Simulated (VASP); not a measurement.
# ZnSe in VASP: notebook

Runs on ZnSe. Level: PBE+D3(BJ). Tasks: single point.

Program: VASP 6.6.1. These are calculated values, not measurements. Logs are shortened: lines on timing, memory, paths and dates and some standing lists are left out, and cuts for length are marked.

## (1) The cell of the first run

The cell holds a sheet with vacuum, 4 atoms: a = 4.038 Å, b = 4.038 Å, c = 32.102 Å, α = 90.00°, β = 90.00°, γ = 120.00°.

## (2) Single point, PBE+D3(BJ)

Contents of INCAR:

```
ALGO     = Normal         # electronic algorithm
DIPOL    = 0.5 0.5 0.296
EDIFF    = 1E-6           # SCF threshold, eV
ENCUT    = 520            # plane-wave cutoff, eV
GGA      = PE             # functional
IDIPOL   = 3            
ISIF     = 2              # what is computed and relaxed
ISMEAR   = 0              # smearing method
IVDW     = 12             # dispersion correction
LASPH    = True           # aspherical terms in the spheres
LCHARG   = False          # write CHGCAR
LDIPOL   = True         
LREAL    = False          # projectors in reciprocal space
LWAVE    = False          # write WAVECAR
NBANDS   = 26             # bands
NELM     = 80             # most SCF steps
PREC     = Accurate       # precision mode
SIGMA    = 0.02           # smearing width, eV
```

Contents of KPOINTS:

```
k-points
0
Gamma
  12 12 1
```

Contents of POSCAR:

```
ZnSe
1.0
    4.0380737740     -0.0000002982      0.0000000000
   -2.0190366287      3.4970746197      0.0000000000
    0.0000000000      0.0000000000     32.1017444800
Zn Se
2 2
Direct
    0.3333333333      0.6666666667      0.2424045221
    0.6666666667      0.3333333333      0.3494636243
    0.0000000000      0.0000000000      0.2299442511
    0.0000000000      0.0000000000      0.3619238953
```

Potentials or basis: VASP PAW PBE potentials, release 64 (Zn, Se).

Command:

```
$ cat potpaw_PBE.64/Zn/POTCAR potpaw_PBE.64/Se/POTCAR > POTCAR
$ mpirun -np 1 vasp_std > vasp.out
```

OUTCAR:

```text
EDIFF = 1E-6
   ENCUT = 520
   GGA = PE
   ISIF = 2
   ISMEAR = 0
   IVDW = 12
   LASPH = True
   LREAL = False
   NELM = 80
   PREC = Accurate
 IVDW          = 12

 ion  position               nearest neighbor table
   1  0.333  0.667  0.242-   3 2.37   3 2.37   3 2.37
   2  0.667  0.333  0.349-   4 2.37   4 2.37   4 2.37
   3  0.000  0.000  0.230-   1 2.37   1 2.37   1 2.37
   4  0.000  0.000  0.362-   2 2.37   2 2.37   2 2.37

  LATTYP: Found a hexagonal cell.
 ALAT       =     4.0380737740
 C/A-ratio  =     7.9497667147

  Lattice vectors:

 A1 = (   4.0380737740,  -0.0000002982,   0.0000000000)
 A2 = (  -2.0190366287,   3.4970746197,   0.0000000000)
 A3 = (   0.0000000000,   0.0000000000,  32.1017444800)

Analysis of symmetry for initial positions (statically):
=====================================================================
 Subroutine PRICEL returns:
 Original cell was already a primitive cell.

 Routine SETGRP: Setting up the symmetry group for a
 hexagonal supercell.

 Subroutine GETGRP returns: Found 12 space group operations
 (whereof  6 operations were pure point group operations)
 out of a pool of 24 trial point group operations.

The static configuration has the point symmetry C_3v.
 The point group associated with its full space group is D_3d.

Analysis of symmetry for dynamics (positions and initial velocities):
=====================================================================
 Subroutine PRICEL returns:
 Original cell was already a primitive cell.

 Routine SETGRP: Setting up the symmetry group for a
 hexagonal supercell.

 Subroutine GETGRP returns: Found 12 space group operations
 (whereof  6 operations were pure point group operations)
 out of a pool of 24 trial point group operations.

The dynamic configuration has the point symmetry C_3v.
 The point group associated with its full space group is D_3d.

 Subroutine INISYM returns: Found 12 space group operations
 (whereof  6 operations are pure point group operations),
 and found     1 'primitive' translations

----------------------------------------------------------------------------------------

                                     Primitive cell

  volume of cell :     453.3230

  direct lattice vectors                    reciprocal lattice vectors
     4.038073774 -0.000000298  0.000000000     0.247642836  0.142976634  0.000000000
    -2.019036629  3.497074620  0.000000000     0.000000021  0.285953304  0.000000000
     0.000000000  0.000000000 32.101744480     0.000000000  0.000000000  0.031150955

  length of vectors
     4.038073774  4.038073774 32.101744480     0.285953304  0.285953304  0.031150955

  position of ions in fractional coordinates (direct lattice)
     0.333333333  0.666666667  0.242404522
     0.666666667  0.333333333  0.349463624
     0.000000000  0.000000000  0.229944251
     0.000000000  0.000000000  0.361923895

  ion indices of the primitive-cell ions
   primitive index   ion index
                 1           1
                 2           2
                 3           3
                 4           4

----------------------------------------------------------------------------------------

 KPOINTS: k-points

Automatic generation of k-mesh.
 Grid dimensions read from file:
 generate k-points for:   12   12    1

 Generating k-lattice:

  Cartesian coordinates                     Fractional coordinates (reciprocal lattice)
     0.020636903  0.011914719  0.000000000     0.083333333  0.000000000  0.000000000
     0.000000002  0.023829442  0.000000000     0.000000000  0.083333333  0.000000000
     0.000000000  0.000000000  0.031150955     0.000000000  0.000000000  1.000000000

  Length of vectors
     0.023829442  0.023829442  0.031150955

  Shift w.r.t. Gamma in fractional coordinates (k-lattice)
     0.000000000  0.000000000  0.000000000

 Subroutine IBZKPT returns following result:
 ===========================================

 Found     19 irreducible k-points:

 Following reciprocal coordinates:
            Coordinates               Weight
  0.000000  0.000000  0.000000      1.000000
  0.083333 -0.000000  0.000000      6.000000
  0.166667  0.000000  0.000000      6.000000
  0.250000  0.000000  0.000000      6.000000
  0.333333  0.000000  0.000000      6.000000
  0.416667 -0.000000  0.000000      6.000000
[... 11 lines left out ...]
  0.333333  0.250000  0.000000     12.000000
  0.333333  0.333333  0.000000      2.000000
   k-points           NKPTS =     19   k-points in BZ     NKDIM =     19   number of bands    NBANDS=     26
   number of dos      NEDOS =    301   number of ions     NIONS =      4
   total plane-waves  NPLWV = 216000
   dimension x,y,z NGX =    30 NGY =   30 NGZ =  240
   dimension x,y,z NGXF=    60 NGYF=   60 NGZF=  480
   ions per type =               2   2
   NGX,Y,Z   is equivalent  to a cutoff of  12.35, 12.35, 12.43 a.u.
   NGXF,Y,Z  is equivalent  to a cutoff of  24.70, 24.70, 24.86 a.u.
 SYSTEM =  unknown system
   PREC   = accura    normal or accurate (medium, high low for compatibility)
   ISTART =      0    job   : 0-new  1-cont  2-samecut
   ICHARG =      2    charge: 1-file 2-atom 10-const
   ISPIN  =      1    spin polarized calculation?
   LNONCOLLINEAR =      F non collinear calculations
   LSORBIT =      F    spin-orbit coupling
   LASPH  =      T    aspherical Exc in radial PAW
   ENCUT  =  520.0 eV  38.22 Ry    6.18 a.u.   7.51  7.51 59.69*2*pi/ulx,y,z
   NELM   =     80;   NELMIN=  2; NELMDL= -5     # of ELM steps
   EDIFF  = 0.1E-05   stopping-criterion for ELM
   LREAL  =      F    real-space projection
   EDIFFG = 0.1E-04   stopping-criterion for IOM
   NSW    =      0    number of steps for IOM
   IBRION =     -1    ionic relax: 0-MD 1-quasi-New 2-CG
   NFREE  =      0    steps in history (QN), initial steepest desc. (CG)
   ISIF   =      2    stress and relaxation
   ISYM   =      2    0-nonsym 1-usesym 2-fastsym
   POTIM  = 0.5000    time-step for ionic-motion
   TEBEG  =    0.0;   TEEND  =   0.0 temperature during run
   PSTRESS=    0.0 pullay stress
   NELECT =      36.0000    total number of electrons
   NUPDOWN=      -1.0000    fix difference up-down
   EMIN   =  10.00;   EMAX   =-10.00  energy-range for DOS
   EFERMI =   0.00;   METHOD = LEGACY
   ISMEAR =     0;   SIGMA  =   0.02  broadening in eV -4-tet -1-fermi 0-gaus
   EFERMI_NEDOS =   21; number of points for ismear=-14 and -15
   IALGO  =     38    algorithm
   IMIX   =      4    mixing-type and parameters
     AMIX     =   0.40;   BMIX     =  1.00
     AMIX_MAG =   1.60;   BMIX_MAG =  1.00
  volume/ion in A,a.u.               =     113.33       764.79
  Fermi-wavevector in a.u.,A,eV,Ry     =   0.703677  1.329756  6.737070  0.495161
  Thomas-Fermi vector in A             =   1.788712
   LORBIT       =      0    0 simple, 1 ext, 2 COOP (PROOUT), +10 PAW based schemes
   GGA     = PE    functional components
   LHFCALC =     F    Hartree Fock is set to
   AEXX    =    0.0000 exact exchange contribution
   IVDW    =    12    specifies the selected vdW correction
   LEPSILON=     F    determine dielectric tensor
   LRPA    =     F    only Hartree local field effects (RPA)
 non-spin polarized calculation
 Gauss-broadening in eV      SIGMA  =   0.02
  energy-cutoff  :      520.00
  volume of cell :      453.32
 maximum number of plane-waves:     12289
   NGX = 15   NGY = 15   NGZ =119

 dipolmoment           0.000000      0.000000     -0.000000 electrons x Angstroem

 number of electron      36.0000030 magnetization

 dipolmoment           0.000000      0.000000      0.000001 electrons x Angstroem

 Free energy of the ion-electron system (eV)
  ---------------------------------------------------
  ext. energy  EPLUGINS =         0.00000000
  ---------------------------------------------------
  free energy    TOTEN  =       -11.02521192 eV

  energy without entropy =      -11.02521192  energy(sigma->0) =      -11.02521192

 E-fermi :  -4.4889     XC(G=0):  -2.3339

 val. band max:       -4.6023514100   @ k =   0.3333   0.3333   0.0000
 cond. band min:      -2.9736143781   @ k =   0.0000   0.0000   0.0000
 fundamental gap:      1.6287370320
 Fermi energy:        -4.4888860249

 k-point     1 :       0.0000    0.0000    0.0000
  band No.  band energies     occupation
      1     -17.0500      2.00000
      2     -16.9634      2.00000
      3     -11.0848      2.00000
      4     -11.0848      2.00000
      5     -11.0824      2.00000
      6     -11.0824      2.00000
[... 18 lines left out ...]
     25       1.7087      0.00000
     26       1.8229      0.00000

 k-point     2 :       0.0833   -0.0000    0.0000
  band No.  band energies     occupation
      1     -17.0136      2.00000
      2     -16.9281      2.00000
      3     -11.0843      2.00000
      4     -11.0818      2.00000
      5     -11.0707      2.00000
      6     -11.0685      2.00000
[... 18 lines left out ...]
     25       1.6355      0.00000
     26       1.9344      0.00000

 k-point     3 :       0.1667    0.0000    0.0000
  band No.  band energies     occupation
      1     -16.9109      2.00000
      2     -16.8291      2.00000
      3     -11.0776      2.00000
      4     -11.0752      2.00000
      5     -11.0314      2.00000
      6     -11.0294      2.00000
[... 427 lines left out ...]
 k-point    18 :       0.3333    0.2500    0.0000
  band No.  band energies     occupation
      1     -16.3752      2.00000
      2     -16.3148      2.00000
      3     -10.9053      2.00000
      4     -10.8973      2.00000
      5     -10.8325      2.00000
      6     -10.8287      2.00000
[... 18 lines left out ...]
     25       3.3505      0.00000
     26       3.6491      0.00000

 k-point    19 :       0.3333    0.3333    0.0000
  band No.  band energies     occupation
      1     -16.3522      2.00000
      2     -16.2928      2.00000
      3     -10.8832      2.00000
      4     -10.8832      2.00000
      5     -10.8286      2.00000
      6     -10.8286      2.00000
[... 18 lines left out ...]
     25       3.2205      0.00000
     26       4.0331      0.00000

------------------------ aborting loop because EDIFF is reached ----------------------------------------

 vacuum level on the upper side and lower side of the slab       (xc-potential included)        -0.007        -0.007

 Edisp (eV)   -0.77894

 E8    (eV) :    -0.3385

  FORCE on cell =-STRESS in cart. coord.  units (eV):
  Direction    XX          YY          ZZ          XY          YZ          ZX
  --------------------------------------------------------------------------------------
  -------------------------------------------------------------------------------------
  Total       0.16702     0.16702     0.01215     0.00000     0.00000     0.00000
  in kB       0.59028     0.59028     0.04296     0.00000     0.00000     0.00000
  external pressure =        0.41 kB  Pullay stress =        0.00 kB

 VOLUME and BASIS-vectors are now :
 -----------------------------------------------------------------------------
  energy-cutoff  :      520.00
  volume of cell :      453.32
      direct lattice vectors                 reciprocal lattice vectors
     4.038073774 -0.000000298  0.000000000     0.247642836  0.142976634  0.000000000
    -2.019036629  3.497074620  0.000000000     0.000000021  0.285953304  0.000000000
     0.000000000  0.000000000 32.101744480     0.000000000  0.000000000  0.031150955

 POSITION                                       TOTAL-FORCE (eV/Angst)
 -----------------------------------------------------------------------------------
      0.00000      2.33138      7.78161         0.000000      0.000000      0.009962
      2.01904      1.16569     11.21839        -0.000000     -0.000000     -0.009962
      0.00000      0.00000      7.38161        -0.000000      0.000000     -0.011264
      0.00000      0.00000     11.61839         0.000000     -0.000000      0.011264
 -----------------------------------------------------------------------------------
    total drift:                               -0.000000      0.000000      0.000031

  FREE ENERGIE OF THE ION-ELECTRON SYSTEM (eV)
  ---------------------------------------------------
  free  energy   TOTEN  =       -11.8041474905 eV

  energy  without entropy=      -11.8041474905  energy(sigma->0) =      -11.80414749

 vacuum level on the upper side and lower side of the slab         1.493         1.493
```

Wall time 5 min (1 thread of Intel Xeon Platinum 8488C (Sapphire Rapids), shared host); peak memory 0.57 GiB.

Results:

```
Free energy                : -11.8041 eV
Largest force              : 0.011 eV/Å
Band gap on the k mesh     : 1.63 eV (least direct gap 1.71 eV)
Dispersion energy per atom : -0.195 eV
```

Forces in eV/Å, atoms in the order of the input:
```
Zn   0.000  0.000  0.010
Zn   0.000  0.000 -0.010
Se   0.000  0.000 -0.011
Se   0.000  0.000  0.011
```

## (3) Single point, PBE+D3(BJ)

Contents of INCAR:

```
SYSTEM = ZnSe
PREC = Accurate
ENCUT = 520
EDIFF = 1E-6
ISMEAR = -4
SIGMA = 0.02
LREAL = .False.
LASPH = .True.
NELM = 80
ALGO = Normal
ISIF = 2
LWAVE = .False.
LCHARG = .False.
LDIPOL = .True.
IDIPOL = 3
DIPOL = 0.5 0.5 0.296
GGA = PE
IVDW = 12
NBANDS = 26
```

Contents of KPOINTS:

```
regular mesh
0
Gamma
  12 12 1
  0 0 0
```

Contents of POSCAR:

```
ZnSe
1.0
    4.0374692284     -0.0000002982      0.0000000000
   -2.0187343560      3.4965510679      0.0000000000
    0.0000000000      0.0000000000     32.1017444800
Zn Se
2 2
Direct
    0.3333333333      0.6666666667      0.2423774657
    0.6666666667      0.3333333333      0.3494906807
    0.0000000000      0.0000000000      0.2299075671
    0.0000000000      0.0000000000      0.3619605793
```

Potentials or basis: VASP PAW PBE potentials, release 64 (Zn, Se).

Command:

```
$ cat potpaw_PBE.64/Zn/POTCAR potpaw_PBE.64/Se/POTCAR > POTCAR
$ mpirun -np 1 vasp_std > vasp.out
```

It took 5 min on 1 thread of Intel Xeon Platinum 8488C (Sapphire Rapids), shared host; peak memory 0.58 GiB.

It converged, with:

| Quantity | Value |
| --- | --- |
| Free energy | -11.8041 eV |
| Largest force | 0.011 eV/Å |
| Band gap on the k mesh | 1.63 eV (least direct gap 1.71 eV) |
| Dispersion energy per atom | -0.195 eV |

Forces on the atoms (eV/Å):
```
Zn   0.000  0.000  0.011
Zn   0.000  0.000 -0.011
Se   0.000  0.000 -0.011
Se   0.000  0.000  0.011
```

Levels at points of the mesh, in eV from the valence-band top:
```tsv
k point	band 15	band 16	band 17	band 18	band 19	band 20	band 21	band 22
(0.00, 0.00, 0.00)	-0.13	-0.13	-0.08	-0.08	1.63	2.19	5.25	5.73
(0.50, 0.00, 0.00)	-1.54	-1.41	-0.89	-0.17	2.90	3.06	3.85	5.30
```
